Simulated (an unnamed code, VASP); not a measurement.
# One calculation of Ba, two programs

File INCAR:

```
AGGAC = 1.0 ; AGGAX = 1.0
ALDAC = 0.0 ; ALDAX = 1.0
ALGO = Normal ; EDIFF = 1E-6
EDIFFG = -0.01 ; ENCUT = 600
GGA = B5 ; IBRION = 2
ISIF = 3 ; ISMEAR = -1
LASPH = T ; LCHARG = F
LREAL = F ; LWAVE = F
NELM = 60 ; NSW = 80
PREC = Accurate ; SIGMA = 0.1
```

Contents of KPOINTS:

```
k-points
0
Gamma
  6 6 6
```

Contents of POSCAR:

```
Ba
1.0
    0.0000000000      4.3860266073      4.3860266073
    4.3860266073      0.0000000000      4.3860266073
    4.3860266073      4.3860266073      0.0000000000
Ba
2
Direct
    0.1250000000      0.1250000000      0.1250000000
    0.8750000000      0.8750000000      0.8750000000
```

Input for the unnamed code:

```yaml
crystal:
  lattice:
    - [0.0, 4.3860266073, 4.3860266073]
    - [4.3860266073, 0.0, 4.3860266073]
    - [4.3860266073, 4.3860266073, 0.0]
  atoms:
    - { symbol: Ba, position: [0.125, 0.125, 0.125] }
    - { symbol: Ba, position: [0.875, 0.875, 0.875] }
hamiltonian:
  xc: blyp
  pseudopotentials:
    kind: paw
    paw:
      Ba: "pseudopotentials/Ba.paw"
basis:
  ecutwfc: 420
  fft_grid_basis: typed
kpoints:
  mp_grid: { grid: [6, 6, 6], shift: [0, 0, 0] }
magnetization:
  spin_polarized: false
scf:
  occupations: { method: fermi_dirac, width: 0.1 }
relax:
  max_steps: 60
  f_tol: 0.01
  cell: {}
output:
  write_density: true
  write_potential: true
  elf: true
  volumetric_format: npy
```

Alike in both runs: task relaxation of cell and atoms; functional BLYP; k mesh 6 × 6 × 6; occupations fermi-dirac, width 0.1 eV; no spin polarisation.

```csv
,VASP,unnamed code
version,VASP 6.6.1,unnamed code
potentials or method,"VASP PAW PBE potentials, release 64 (Ba_sv), cutoff 600 eV","plane waves (420 eV) with PAW, scalar-relativistic"
valence electrons in the cell,20,20
```

```tsv
	VASP	unnamed code	unnamed code less VASP
relaxed volume (Å³/atom)	161.01	161.27	+0.255
relaxed cell length with the largest relative difference (Å)	7.694	7.698	+0.0041
```

VASP's potentials were made for PBE, not for BLYP. The unnamed code's warnings: xc potential rough in thin density.

Neither program's run includes spin-orbit coupling. Noted on VASP's run: the volume moved by over 15 %.

How long it took:

- unnamed code: 30 s of wall time on 2 threads of an Arm Neoverse V1.

Each time is that of a single run on a shared host, so it is rough. The unnamed code's time covers its whole relaxation, of 12 steps. The unnamed code was a development build. These times show the scale of the cost.
